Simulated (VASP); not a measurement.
A run of VASP 6.6.1 is set up as follows.

INCAR

```
ALGO = Normal
EDIFF = 1E-6
ENCUT = 500
GGA = PE
GGA_COMPAT = F
ISIF = 2
ISMEAR = 0
ISYM = 0
LASPH = T
LCHARG = T
LELF = T
LREAL = F
LVHAR = T
LWAVE = F
NBANDS = 14
NELM = 120
PREC = Accurate
SIGMA = 0.05
```

Contents of KPOINTS:

```
k-points
0
Gamma
  6 6 6
```

Contents of POSCAR:

```
NaI
1.0
    0.0242730000      3.2364000000      3.2364000000
    3.2606730000      0.0000000000      3.2606730000
    3.2364000000      3.2364000000      0.0242730000
Na I
1 1
Direct
    0.0000000000      0.0000000000      0.0000000000
    0.5000000000      0.5000000000      0.5000000000
```

Potentials or basis: VASP PAW PBE potentials, release 64 (Na_pv, I).

Launch:

```console
$ cat potpaw_PBE.64/Na_pv/POTCAR potpaw_PBE.64/I/POTCAR > POTCAR
$ mpirun -np 1 vasp_std > vasp.out
```

Q: Estimate the band gap on the k mesh.

A: 3.61 eV.

Q: Estimate the pressure.

A: 0.4 GPa.

Stress tensor (GPa, compression positive):
```
 0.44  0.00 -0.11
 0.00  0.43  0.00
-0.11  0.00  0.44
```

Caveat: spin-orbit coupling is left out, which moves the levels of the heavy elements. A hybrid or GW would open this gap; PBE tends to underestimate it.

Time and hardware: the PBE single point behind this (2 atoms in its input) needed 2.1 min (wall time) on one MPI rank of Intel Xeon 8481C. The host was shared with other jobs.
